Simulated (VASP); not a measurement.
A run of VASP 6.6.1 is set up as follows.

File INCAR:

```
SYSTEM = SiGe2N4
ALGO     = Normal         ! electronic algorithm
EDIFF    = 1E-7           ! SCF threshold, eV
ENCUT    = 520            ! plane-wave cutoff, eV
GGA      = PE             ! functional
ISIF     = 2              ! what is computed and relaxed
ISMEAR   = -1             ! smearing method
LASPH    = .True.         ! aspherical terms in the spheres
LCHARG   = .True.         ! write CHGCAR
LELF     = .True.         ! ELF
LREAL    = .False.        ! projectors in reciprocal space
LVHAR    = .True.       
LWAVE    = .False.        ! write WAVECAR
NBANDS   = 65             ! bands
NELM     = 80             ! most SCF steps
PREC     = Accurate       ! precision mode
SIGMA    = 0.02           ! smearing width, eV
```

KPOINTS

```
k-points
0
Gamma
  4 8 4
  0 0 0
```

File POSCAR:

```
SiGe2N4
1.0
    7.9001197767      0.0000000000      0.0026760036
    0.0000000000      3.0197448144      0.0000000000
   -3.9477418933      0.0000000000      6.8352127109
Si Ge N
2 4 8
Direct
    0.5903260933      0.5000000000      0.8247627024
    0.2367122075      0.5000000000      0.4107713785
    0.8298295611      0.0000000000      0.2297691803
    0.7649328586      0.0000000000      0.5974146919
    0.1746149608      0.5000000000      0.7620825931
    0.4018468697      0.0000000000      0.1753042947
    0.3404500118      0.5000000000      0.6632482054
    0.6668903878      0.0000000000      0.3333943737
    0.7001233186      0.5000000000      0.6820867315
    0.6583876379      0.0000000000      0.9598204553
    0.0280389318      0.0000000000      0.6897717268
    0.9825698986      0.5000000000      0.3002141979
    0.3015815362      0.0000000000      0.3429209852
    0.3236957263      0.5000000000      0.0284384835
```

Potentials or basis: VASP PAW PBE potentials, release 64 (Si, Ge_d, N).

Command:

```bash
$ cat potpaw_PBE.64/Si/POTCAR potpaw_PBE.64/Ge_d/POTCAR potpaw_PBE.64/N/POTCAR > POTCAR
$ mpirun -np 1 vasp_std > vasp.out
```

Problem. What does it give for the largest force?

Solution. 0.130 eV/Å.

Problem. Predict the pressure.

Solution. 5.7 GPa.

Problem. What does it give for the band gap on the k mesh?

Solution. 2.94 eV.

Stress tensor (GPa, compression positive):
```
5.54 0.00 0.01
0.00 5.90 0.00
0.01 0.00 5.54
```

Caveat: the cell stands under pressure. A k mesh can miss the band edges.

The PBE single point behind this (14 atoms in its input) needed 19 min of wall time on one MPI rank of Intel Xeon 8481C. The host was shared with other jobs.
